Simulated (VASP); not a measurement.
# V4O in VASP: a series of runs

Runs on V4O. Level: PBE. Tasks: single point.

Program: VASP 6.6.1. These are calculated values, not measurements. Logs are shortened: lines on timing, memory, paths and dates and some standing lists are left out, and cuts for length are marked.

## 1. The cell of the first run

The cell holds a slab with vacuum, 5 atoms: a = 2.997 Å, b = 2.997 Å, c = 21.333 Å, α = 90.00°, β = 90.00°, γ = 90.00°.

## 2. Single point, PBE

Input file INCAR:

```
SYSTEM = V4O
ALGO = Normal
DIPOL = 0.5 0.5 0.348
EDIFF = 1E-6
ENCUT = 520
GGA = PE
IDIPOL = 3
ISIF = 2
ISMEAR = 0
LASPH = .TRUE.
LCHARG = .FALSE.
LDIPOL = .TRUE.
LREAL = .FALSE.
LWAVE = .FALSE.
NBANDS = 37
NELM = 100
PREC = Accurate
SIGMA = 0.1
```

Input file KPOINTS:

```
k-points
0
G
  9 9 1
  0 0 0
```

Input file POSCAR:

```
V4O
1.0
    2.9971751491      0.0000000000      0.0000000000
    0.0000000000      2.9971751491      0.0000000000
    0.0000000000      0.0000000000     21.3333819395
V O
4 1
Direct
    0.5000000000      0.5000000000      0.1874995728
    0.0000000000      0.0000000000      0.2577457053
    0.5000000000      0.5000000000      0.3267158760
    0.0000000000      0.0000000000      0.3906263884
    0.1250000000      0.1250000000      0.5757822165
```

Potentials or basis: VASP PAW PBE potentials, release 64 (V_sv, O).

Launch:

```bash
cat potpaw_PBE.64/V_sv/POTCAR potpaw_PBE.64/O/POTCAR > POTCAR
mpirun -np 1 vasp_std > vasp.out
```

OUTCAR:

```text
SYSTEM = V4O
   EDIFF = 1E-6
   ENCUT = 520
   GGA = PE
   ISIF = 2
   ISMEAR = 0
   LASPH = .TRUE.
   LREAL = .FALSE.
   NELM = 100
   PREC = Accurate

 ion  position               nearest neighbor table
   1  0.500  0.500  0.187-   2 2.60   2 2.60   2 2.60   2 2.60
   2  0.000  0.000  0.258-   3 2.58   3 2.58   3 2.58   3 2.58   1 2.60   1 2.60   1 2.60   1 2.60
                             4 2.83
   3  0.500  0.500  0.327-   4 2.52   4 2.52   4 2.52   4 2.52   2 2.58   2 2.58   2 2.58   2 2.58

   4  0.000  0.000  0.391-   3 2.52   3 2.52   3 2.52   3 2.52   2 2.83
   5  0.125  0.125  0.576-

  LATTYP: Found a simple tetragonal cell.
 ALAT       =     2.9971751491
 C/A-ratio  =     7.1178295823

  Lattice vectors:

 A1 = (   2.9971751491,   0.0000000000,   0.0000000000)
 A2 = (   0.0000000000,   2.9971751491,   0.0000000000)
 A3 = (   0.0000000000,   0.0000000000,  21.3333819395)

Analysis of symmetry for initial positions (statically):
=====================================================================
 Subroutine PRICEL returns:
 Original cell was already a primitive cell.

 Routine SETGRP: Setting up the symmetry group for a
 simple tetragonal supercell.

 Subroutine GETGRP returns: Found  2 space group operations
 (whereof  2 operations were pure point group operations)
 out of a pool of 16 trial point group operations.

The static configuration has the point symmetry C_1h.

Analysis of symmetry for dynamics (positions and initial velocities):
=====================================================================
 Subroutine PRICEL returns:
 Original cell was already a primitive cell.

 Routine SETGRP: Setting up the symmetry group for a
 simple tetragonal supercell.

 Subroutine GETGRP returns: Found  2 space group operations
 (whereof  2 operations were pure point group operations)
 out of a pool of 16 trial point group operations.

The dynamic configuration has the point symmetry C_1h.

 Subroutine INISYM returns: Found  2 space group operations
 (whereof  2 operations are pure point group operations),
 and found     1 'primitive' translations

----------------------------------------------------------------------------------------

                                     Primitive cell

  volume of cell :     191.6390

  direct lattice vectors                    reciprocal lattice vectors
     2.997175149  0.000000000  0.000000000     0.333647501  0.000000000  0.000000000
     0.000000000  2.997175149  0.000000000     0.000000000  0.333647501  0.000000000
     0.000000000  0.000000000 21.333381940     0.000000000  0.000000000  0.046874893

  length of vectors
     2.997175149  2.997175149 21.333381940     0.333647501  0.333647501  0.046874893

  position of ions in fractional coordinates (direct lattice)
     0.500000000  0.500000000  0.187499573
     0.000000000  0.000000000  0.257745705
     0.500000000  0.500000000  0.326715876
     0.000000000  0.000000000  0.390626388
     0.125000000  0.125000000  0.575782217

  ion indices of the primitive-cell ions
   primitive index   ion index
                 1           1
                 2           2
                 3           3
                 4           4
                 5           5

----------------------------------------------------------------------------------------

 KPOINTS: k-points

Automatic generation of k-mesh.
 Grid dimensions read from file:
 generate k-points for:    9    9    1

 Generating k-lattice:

  Cartesian coordinates                     Fractional coordinates (reciprocal lattice)
     0.037071945  0.000000000  0.000000000     0.111111111  0.000000000  0.000000000
     0.000000000  0.037071945  0.000000000     0.000000000  0.111111111  0.000000000
     0.000000000  0.000000000  0.046874893     0.000000000  0.000000000  1.000000000

  Length of vectors
     0.037071945  0.037071945  0.046874893

  Shift w.r.t. Gamma in fractional coordinates (k-lattice)
     0.000000000  0.000000000  0.000000000

 Subroutine IBZKPT returns following result:
 ===========================================

 Found     25 irreducible k-points:

 Following reciprocal coordinates:
            Coordinates               Weight
  0.000000  0.000000  0.000000      1.000000
  0.111111  0.000000  0.000000      4.000000
  0.222222  0.000000  0.000000      4.000000
  0.333333  0.000000  0.000000      4.000000
  0.444444  0.000000  0.000000      4.000000
  0.111111  0.111111  0.000000      2.000000
[... 16 lines left out ...]
 -0.333333  0.444444  0.000000      4.000000
  0.444444  0.444444  0.000000      2.000000
   k-points           NKPTS =     25   k-points in BZ     NKDIM =     25   number of bands    NBANDS=     37
   number of dos      NEDOS =    301   number of ions     NIONS =      5
   total plane-waves  NPLWV =  92160
   dimension x,y,z NGX =    24 NGY =   24 NGZ =  160
   dimension x,y,z NGXF=    48 NGYF=   48 NGZF=  320
   ions per type =               4   1
   NGX,Y,Z   is equivalent  to a cutoff of  13.31, 13.31, 12.47 a.u.
   NGXF,Y,Z  is equivalent  to a cutoff of  26.62, 26.62, 24.94 a.u.
 SYSTEM =  V4O
   PREC   = accura    normal or accurate (medium, high low for compatibility)
   ISTART =      0    job   : 0-new  1-cont  2-samecut
   ICHARG =      2    charge: 1-file 2-atom 10-const
   ISPIN  =      1    spin polarized calculation?
   LNONCOLLINEAR =      F non collinear calculations
   LSORBIT =      F    spin-orbit coupling
   LASPH  =      T    aspherical Exc in radial PAW
   ENCUT  =  520.0 eV  38.22 Ry    6.18 a.u.   5.57  5.57 39.67*2*pi/ulx,y,z
   NELM   =    100;   NELMIN=  2; NELMDL= -5     # of ELM steps
   EDIFF  = 0.1E-05   stopping-criterion for ELM
   LREAL  =      F    real-space projection
   EDIFFG = 0.1E-04   stopping-criterion for IOM
   NSW    =      0    number of steps for IOM
   IBRION =     -1    ionic relax: 0-MD 1-quasi-New 2-CG
   NFREE  =      0    steps in history (QN), initial steepest desc. (CG)
   ISIF   =      2    stress and relaxation
   ISYM   =      2    0-nonsym 1-usesym 2-fastsym
   POTIM  = 0.5000    time-step for ionic-motion
   TEBEG  =    0.0;   TEEND  =   0.0 temperature during run
   PSTRESS=    0.0 pullay stress
   NELECT =      58.0000    total number of electrons
   NUPDOWN=      -1.0000    fix difference up-down
   EMIN   =  10.00;   EMAX   =-10.00  energy-range for DOS
   EFERMI =   0.00;   METHOD = LEGACY
   ISMEAR =     0;   SIGMA  =   0.10  broadening in eV -4-tet -1-fermi 0-gaus
   EFERMI_NEDOS =   21; number of points for ismear=-14 and -15
   IALGO  =     38    algorithm
   IMIX   =      4    mixing-type and parameters
     AMIX     =   0.40;   BMIX     =  1.00
     AMIX_MAG =   1.60;   BMIX_MAG =  1.00
  volume/ion in A,a.u.               =      38.33       258.65
  Fermi-wavevector in a.u.,A,eV,Ry     =   1.099148  2.077089 16.437557  1.208126
  Thomas-Fermi vector in A             =   2.235538
   LORBIT       =      0    0 simple, 1 ext, 2 COOP (PROOUT), +10 PAW based schemes
   GGA     = PE    functional components
   LHFCALC =     F    Hartree Fock is set to
   AEXX    =    0.0000 exact exchange contribution
   IVDW    =     0    specifies the selected vdW correction
   LEPSILON=     F    determine dielectric tensor
   LRPA    =     F    only Hartree local field effects (RPA)
 non-spin polarized calculation
 Gauss-broadening in eV      SIGMA  =   0.10
  energy-cutoff  :      520.00
  volume of cell :      191.64
 maximum number of plane-waves:      5215
 NGX is ok and might be reduce to    24
   NGX = 11   NGY = 11   NGZ = 79

 dipolmoment           0.000000      0.000000     -0.009334 electrons x Angstroem

 number of electron      57.9999986 magnetization

 dipolmoment           0.000000      0.000000      0.272839 electrons x Angstroem

 Free energy of the ion-electron system (eV)
  ---------------------------------------------------
  ext. energy  EPLUGINS =         0.00000000
  ---------------------------------------------------
  free energy    TOTEN  =       -34.39034791 eV

  energy without entropy =      -34.32912130  energy(sigma->0) =      -34.35973461

 E-fermi :  -1.2834     XC(G=0):  -5.5362

 val. band max:       -1.2882491801   @ k =   0.0000   0.0000   0.0000
 cond. band min:      -1.2805216843   @ k =   0.1111   0.0000   0.0000
 fundamental gap:      0.0077274958
 Fermi energy:        -1.2834044787

 k-point     1 :       0.0000    0.0000    0.0000
  band No.  band energies     occupation
      1     -65.6118      2.00000
      2     -65.5805      2.00000
      3     -65.1724      2.00000
      4     -64.9415      2.00000
      5     -39.5601      2.00000
      6     -39.5051      2.00000
[... 29 lines left out ...]
     36      -0.2019      0.00000
     37      -0.2017      0.00000

 k-point     2 :       0.1111    0.0000    0.0000
  band No.  band energies     occupation
      1     -65.6081      2.00000
      2     -65.5763      2.00000
      3     -65.1691      2.00000
      4     -64.9456      2.00000
      5     -39.5736      2.00000
      6     -39.5055      2.00000
[... 29 lines left out ...]
     36       0.1235      0.00000
     37       0.2088      0.00000

 k-point     3 :       0.2222    0.0000    0.0000
  band No.  band energies     occupation
      1     -65.5988      2.00000
      2     -65.5652      2.00000
      3     -65.1601      2.00000
      4     -64.9572      2.00000
      5     -39.6060      2.00000
      6     -39.5178      2.00000
[... 29 lines left out ...]
     36       0.3579      0.00000
     37       0.4171      0.00000

 k-point     4 :       0.3333    0.0000    0.0000
  band No.  band energies     occupation
      1     -65.5883      2.00000
      2     -65.5523      2.00000
      3     -65.1478      2.00000
      4     -64.9724      2.00000
      5     -39.6419      2.00000
      6     -39.5787      2.00000
[... 29 lines left out ...]
     36       0.3644      0.00000
     37       0.4768      0.00000
[... 683 lines left out ...]
      1     -65.5699      2.00000
      2     -65.5316      2.00000
      3     -65.1254      2.00000
      4     -64.9735      2.00000
      5     -39.6026      2.00000
      6     -39.5872      2.00000
[... 29 lines left out ...]
     36       0.4364      0.00000
     37       0.9019      0.00000

 k-point    23 :      -0.3333    0.4444    0.0000
  band No.  band energies     occupation
      1     -65.5699      2.00000
      2     -65.5316      2.00000
      3     -65.1254      2.00000
      4     -64.9735      2.00000
      5     -39.6025      2.00000
      6     -39.5872      2.00000
[... 29 lines left out ...]
     36       0.4363      0.00000
     37       0.9019      0.00000

 k-point    24 :       0.4444    0.4444    0.0000
  band No.  band energies     occupation
      1     -65.5665      2.00000
      2     -65.5280      2.00000
      3     -65.1216      2.00000
      4     -64.9703      2.00000
      5     -39.6271      2.00000
      6     -39.6219      2.00000
[... 29 lines left out ...]
     36       1.0049      0.00000
     37       1.0155      0.00000

 [... further k-points ...]

------------------------ aborting loop because EDIFF is reached ----------------------------------------

 vacuum level on the upper side and lower side of the slab       (xc-potential included)         2.546        -2.865

  FORCE on cell =-STRESS in cart. coord.  units (eV):
  Direction    XX          YY          ZZ          XY          YZ          ZX
  --------------------------------------------------------------------------------------
  -------------------------------------------------------------------------------------
  Total       -5.1142996     -5.1142996     -2.3309975      0.0014451     -0.0138409     -0.0138409
  in kB      -42.7575480    -42.7575480    -19.4880520      0.0120819     -0.1157153     -0.1157157
  external PRESSURE =     -35.0010493 kB  Pullay stress =       0.0000000 kB

 VOLUME and BASIS-vectors are now :
 -----------------------------------------------------------------------------
  energy-cutoff  :      520.00
  volume of cell :      191.64
      direct lattice vectors                 reciprocal lattice vectors
     2.997175149  0.000000000  0.000000000     0.333647501  0.000000000  0.000000000
     0.000000000  2.997175149  0.000000000     0.000000000  0.333647501  0.000000000
     0.000000000  0.000000000 21.333381940     0.000000000  0.000000000  0.046874893

 POSITION                                       TOTAL-FORCE (eV/Angst)
 -----------------------------------------------------------------------------------
      1.49859      1.49859      4.00000         0.000159      0.000159      0.547494
      0.00000      0.00000      5.49859        -0.001135     -0.001135     -0.577062
      1.49859      1.49859      6.96995        -0.003813     -0.003813     -0.077029
      0.00000      0.00000      8.33338         0.010257      0.010257      0.537293
      0.37465      0.37465     12.28338        -0.005468     -0.005468     -0.430696
 -----------------------------------------------------------------------------------
    total drift:                               -0.000001     -0.000001      0.000950

  FREE ENERGIE OF THE ION-ELECTRON SYSTEM (eV)
  ---------------------------------------------------
  free  energy   TOTEN  =       -34.3903479119 eV

  energy  without entropy=      -34.3291212991  energy(sigma->0) =      -34.35973461

 vacuum level on the upper side and lower side of the slab         8.028         2.476
```

It took 3.7 min on 1 thread of AMD EPYC 9R45 (Zen 5), shared host; peak memory 0.33 GiB.

Results:

- Free energy: -34.3903 eV
- Largest force: 0.577 eV/Å
- Band gap on the k mesh: zero (bands 29 and 30 overlap by 0.28 eV)

Forces in eV/Å, atoms in the order of the input:
```
V    0.000  0.000  0.547
V   -0.001 -0.001 -0.577
V   -0.004 -0.004 -0.077
V    0.010  0.010  0.537
O   -0.005 -0.005 -0.431
```

Caveat: the run has no spin polarisation. With open d or f shells a metallic result of PBE can be an artefact of self-interaction; +U or a hybrid may open a gap.

## 3. Single point, PBE

Input file INCAR:

```
PREC     = Accurate       # precision mode
ENCUT    = 520            # plane-wave cutoff, eV
EDIFF    = 1E-6           # SCF threshold, eV
ISMEAR   = 0              # smearing method
SIGMA    = 0.1            # smearing width, eV
LREAL    = F              # projectors in reciprocal space
LASPH    = T              # aspherical terms in the spheres
NELM     = 100            # most SCF steps
ALGO     = Normal         # electronic algorithm
ISIF     = 2              # what is computed and relaxed
LWAVE    = F              # write WAVECAR
LCHARG   = F              # write CHGCAR
LDIPOL   = T            
IDIPOL   = 3            
DIPOL    = 0.5 0.5 0.328
GGA      = PE             # functional
NBANDS   = 37             # bands
```

Input file KPOINTS:

```
Automatic mesh
0
Gamma
  9 9 1
```

POSCAR, as its differences from that of step 2:

```diff
@@ -12,2 +12,2 @@
     0.0000000000      0.0000000000      0.3906263884
-    0.1250000000      0.1250000000      0.5757822165
+    0.3750000000      0.3750000000      0.4778136898
```

Potentials or basis: VASP PAW PBE potentials, release 64 (V_sv, O).

Launch:

```bash
cat potpaw_PBE.64/V_sv/POTCAR potpaw_PBE.64/O/POTCAR > POTCAR
mpirun -np 1 vasp_std > vasp.out
```

Run time: 4.2 min. Hardware: 1 thread of AMD EPYC 9R45 (Zen 5), shared host; peak memory 0.33 GiB.

The run converged. Its results:

| Property | Result |
| --- | --- |
| Free energy | -37.9133 eV |
| Largest force | 4.872 eV/Å |
| Band gap on the k mesh | zero (bands 29 and 30 overlap by 0.18 eV) |

Forces in eV/Å, atoms in the order of the input:
```
V    0.068  0.068  0.729
V   -0.017 -0.017 -0.706
V   -0.162 -0.162 -0.499
V    0.610  0.610  4.795
O   -0.500 -0.500 -4.319
```

Levels at points of the mesh, in eV from the Fermi level:
```csv
k point,band 27,band 28,band 29,band 30,band 31,band 32
"(0.00, 0.00, 0.00)",-0.07,0.14,0.14,0.18,0.18,0.38
```

Caveat: the run has no spin polarisation. With open d or f shells a metallic result of PBE can be an artefact of self-interaction; +U or a hybrid may open a gap.

## 4. Single point, PBE

Input file INCAR:

```
  ALGO = Normal
  DIPOL = 0.5 0.5 0.336
  EDIFF = 1E-7
  ENCUT = 520
  GGA = PE
  IDIPOL = 3
  ISIF = 2
  ISMEAR = 0
  LASPH = True
  LCHARG = False
  LDIPOL = True
  LREAL = False
  LWAVE = False
  NBANDS = 37
  NELM = 60
  PREC = Accurate
  SIGMA = 0.1
```

Input file KPOINTS:

```
k-points
0
Gamma
  9 9 1
```

POSCAR, as its differences from that of step 3:

```diff
@@ -12,2 +12,2 @@
     0.0000000000      0.0000000000      0.3906263884
-    0.3750000000      0.3750000000      0.4778136898
+    0.3750000000      0.3750000000      0.5195323447
```

Launch:

```bash
cat potpaw_PBE.64/V_sv/POTCAR potpaw_PBE.64/O/POTCAR > POTCAR
mpirun -np 1 vasp_std > vasp.out
```

It took 4.7 min on 1 thread of AMD EPYC 9R45 (Zen 5), shared host; peak memory 0.33 GiB.

Results (log left out):

```
Free energy            : -35.4513 eV
Largest force          : 2.138 eV/Å
Band gap on the k mesh : zero (bands 29 and 30 overlap by 0.42 eV)
```

Forces in eV/Å, atoms in the order of the input:
```
V   -0.001 -0.001  0.559
V    0.003  0.003 -0.598
V   -0.040 -0.040 -0.451
V    0.189  0.189  2.121
O   -0.150 -0.150 -1.630
```

Levels at points of the mesh, in eV from the Fermi level:
```csv
k point,band 27,band 28,band 29,band 30,band 31,band 32
"(0.00, 0.00, 0.00)",0.15,0.15,0.20,0.22,0.24,0.33
```

Caveat: the run has no spin polarisation. With open d or f shells a metallic result of PBE can be an artefact of self-interaction; +U or a hybrid may open a gap.

## 5. Single point, PBE

Input file INCAR:

```
ALGO = Normal
DIPOL = 0.5 0.5 0.348
EDIFF = 1E-7
ENCUT = 520
GGA = PE
IDIPOL = 3
ISIF = 2
ISMEAR = 0
LASPH = True
LCHARG = False
LDIPOL = True
LREAL = False
LWAVE = False
NBANDS = 37
NELM = 60
PREC = Accurate
SIGMA = 0.1
```

KPOINTS is that of step 4.

POSCAR, as its differences from that of step 4:

```diff
@@ -12,2 +12,2 @@
     0.0000000000      0.0000000000      0.3906263884
-    0.3750000000      0.3750000000      0.5195323447
+    0.3750000000      0.3750000000      0.5757822165
```

Launch:

```bash
cat potpaw_PBE.64/V_sv/POTCAR potpaw_PBE.64/O/POTCAR > POTCAR
mpirun -np 1 vasp_std > vasp.out
```

It took 5.3 min on 1 thread of AMD EPYC 9R45 (Zen 5), shared host; peak memory 0.33 GiB.

Results (log left out):

* Free energy: -34.3786 eV
* Largest force: 0.574 eV/Å
* Band gap on the k mesh: zero (bands 29 and 30 overlap by 0.29 eV)

Forces in eV/Å, atoms in the order of the input:
```
V    0.000  0.000  0.547
V   -0.001 -0.001 -0.574
V   -0.003 -0.003 -0.074
V    0.011  0.011  0.501
O   -0.007 -0.007 -0.399
```

Levels at points of the mesh, in eV from the Fermi level:
| k point | band 27 | band 28 | band 29 | band 30 | band 31 | band 32 |
| --- | --- | --- | --- | --- | --- | --- |
| (0.00, 0.00, 0.00) | 0.14 | 0.14 | 0.18 | 0.26 | 0.26 | 0.35 |

Caveat: the run has no spin polarisation. With open d or f shells a metallic result of PBE can be an artefact of self-interaction; +U or a hybrid may open a gap.

## 6. Summary

| cell | gap on the mesh (eV) | largest force (eV/Å) |
| --- | --- | --- |
| as given, atomic positions A | none | 0.58 |
| as given, atomic positions B | none | 4.87 |
| as given, atomic positions C | none | 2.14 |
| as given, atomic positions D | none | 0.57 |

Alike in all rows: task single point; level PBE; potentials or basis VASP PAW PBE potentials, release 64 (V_sv, O); no spin polarisation; k mesh 9 × 9 × 1; cutoff (eV) 520; smearing gaussian 0.1 eV.

Caveats: the run has no spin polarisation.

Absolute energies hang on the potentials; compare differences alone.
